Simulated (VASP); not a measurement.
The system is Dy2H.

```
Dy H
1.0
     3.01711    0.00000    0.00000
     0.00000    3.01711    0.00000
     0.00000    0.00000    5.76443
Dy H
2 1
Direct
  0.50000 0.50000 0.27000
  0.50000 0.50000 0.73000
  0.00000 0.00000 0.00000
```

The cell was generated, and may not be a known phase.

* Program: VASP 6.6.1
* Task: relaxation of cell and atoms
* Functional: PBE
* Potentials or basis: VASP PAW PBE potentials, release 64 (Dy_3, H), 4f in core
* Cutoff: 500 eV
* k mesh: 6 × 6 × 4
* Occupations: gaussian, width 0.2 eV
* Spin: no spin polarisation

At the start: pressure 11.8 GPa; volume 17.49 Å³/atom.

Q: Where does the relaxation end?

A: Over 6 steps the energy falls by 227.4 meV/atom and the volume is 21.51 Å³/atom (+23.0 %); space group P4/mmm (No. 123, to 0.1 Å) before and after.

Step by step:
| step | energy change (eV) | largest force (eV/Å) | pressure (GPa) | volume (Å³) |
| --- | --- | --- | --- | --- |
| 1 | 0.0000 | 2.1642 | 11.78 | 52.47 |
| 2 | -0.6535 | 0.4538 | 1.07 | 62.82 |
| 3 | -0.6716 | 0.2277 | -0.46 | 65.51 |
| 4 | -0.6715 | 0.2473 | -0.32 | 65.23 |
| 5 | -0.6801 | 0.1254 | -0.07 | 64.84 |
| 6 | -0.6823 | 0.0164 | 0.16 | 64.52 |

Final structure:
```xyz
3
Lattice="3.1946 0.0000 0.0000 0.0000 3.1946 0.0000 0.0000 0.0000 6.3220" Properties=species:S:1:pos:R:3 pbc="T T T"
Dy    1.5973    1.5973    1.5464
Dy    1.5973    1.5973    4.7756
H     0.0000    0.0000    0.0000
```

Caveat: the volume moved by over 15 % at a fixed basis, so the end points are rough.

The PBE cell relaxation behind this (3 atoms in its input) took 61 s of wall time on one MPI rank of Intel Xeon 8481C. Launch command: `mpirun -np 1 vasp_std > vasp.out`. The host was shared, so the time is rough.
